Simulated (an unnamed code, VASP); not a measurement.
One calculation of TaSi2, two programs

```
Ta Si
1.0
     4.80602    0.00000    0.00000
    -2.40301    4.16214    0.00000
     0.00000    0.00000    6.59953
Ta Si
3 6
Direct
  0.32023 0.00000 0.90181
  0.50000 0.50000 0.66667
  0.00000 0.50000 0.33333
  0.15892 0.31783 0.00000
  0.84108 0.15892 0.66667
  0.68217 0.84108 0.33333
  0.84108 0.68217 0.00000
  0.15892 0.84108 0.66667
  0.31783 0.15892 0.33333
```

Alike in both runs: task single point; functional PBE; k mesh 9 × 9 × 6; occupations gaussian, width 0.15 eV; no spin polarisation.

```csv
,VASP,unnamed code
version,VASP 6.6.1,unnamed code
potentials or method,"VASP PAW PBE potentials, release 64 (Ta_pv, Si)","scalar-relativistic, plane waves, PAW"
plane-wave cutoff (eV),520,420
valence electrons in the cell,57,63
```

The unnamed code gave:

| Property | Result |
| --- | --- |
| gap on the k mesh at the Fermi level (eV) | none |
| rms of the force components (eV/Å) | 9.143 |

Task: Estimate VASP's values.

Result: gap on the k mesh at the Fermi level (eV): none; rms of the force components (eV/Å): 9.094.

Atom by atom the forces differ by 0.059 eV/Å (rms over components). A gap of «none» marks a metal or a gap that the smearing closes. With one functional, cell and mesh, what is left measures potentials, basis and numerics. VASP's potentials hold 57 valence electrons a cell and the unnamed code's 63, so a difference there can come from the potentials and not from the codes.

Neither program's run includes spin-orbit coupling.

Cost of the runs:

- unnamed code: 31 s of wall time on 4 threads of an Intel Xeon Platinum 8259CL (Skylake/Cascade Lake), started by `dft run input.yaml --threads 4 --pin off --max-ram 8192MiB --backend cpu --events-out ev --progress --plain --runs-dir out`.

Each time is that of a single run on a host shared with other jobs, which can slow it. A run may also have computed things that aren't shown. The unnamed code was a development build. These times show the scale of the cost.
